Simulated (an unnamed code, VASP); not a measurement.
Two plane-wave programs on TiCo2

```
Ti Co
1.0
     0.00000    3.27632    3.27632
     3.27632    0.00000    3.27632
     3.27632    3.27632    0.00000
Ti Co
2 4
Direct
  0.50000 0.50000 0.50000
  0.75000 0.75000 0.75000
  0.12500 0.12500 0.12500
  0.62500 0.12500 0.12500
  0.12500 0.12500 0.62500
  0.12500 0.62500 0.12500
```

Alike in both runs: task relaxation of cell and atoms; functional PBEsol; k mesh 10 × 10 × 10; occupations gaussian, width 0.1 eV; collinear spin.

|  | VASP | unnamed code |
| --- | --- | --- |
| version | VASP 6.6.1 | unnamed code |
| potentials or method | VASP PAW PBE potentials, release 64 (Ti_sv, Co) | scalar-relativistic, plane waves, PAW |
| plane-wave cutoff (eV) | 600 | 420 |
| valence electrons in the cell | 60 | 92 |

|  | VASP | unnamed code | unnamed code less VASP |
| --- | --- | --- | --- |
| gap on the k mesh at the Fermi level, each at its own relaxed structure (eV) | none | none | - |
| net moment per atom (μB) | 0.00 | 0.00 | 0.000 |
| relaxed volume (Å³/atom) | 11.68 | 11.72 | +0.038 |
| relaxed length of the cell vector where the two differ most in proportion (Å) | 4.628 | 4.633 | +0.0050 |

VASP's potentials were made for PBE, not for PBEsol. A gap of «none» marks a metal or a gap that the smearing closes. VASP's potentials hold 60 valence electrons a cell and the unnamed code's 92, so a difference there can come from the potentials and not from the codes. The unnamed code's warnings: seeded moment not kept.

How long it took:

|  | VASP | unnamed code |
| --- | --- | --- |
| wall time | not given | 97 s |
| run on | 4 cores (one MPI rank each) | 1 thread |
| processor | Intel Xeon 6975P-C (Granite Rapids) | Arm Neoverse V1 |
| launch command | `mpirun -np 4 vasp_std > vasp.out` | `dft run input.yaml --threads 1 --pin off --max-ram 2560MiB --backend cpu --events-out ev --progress --plain --runs-dir out` |

Each time is that of a single run on a shared host, so it is rough. The unnamed code's time covers its whole relaxation, of 2 steps. The unnamed code was a development build.
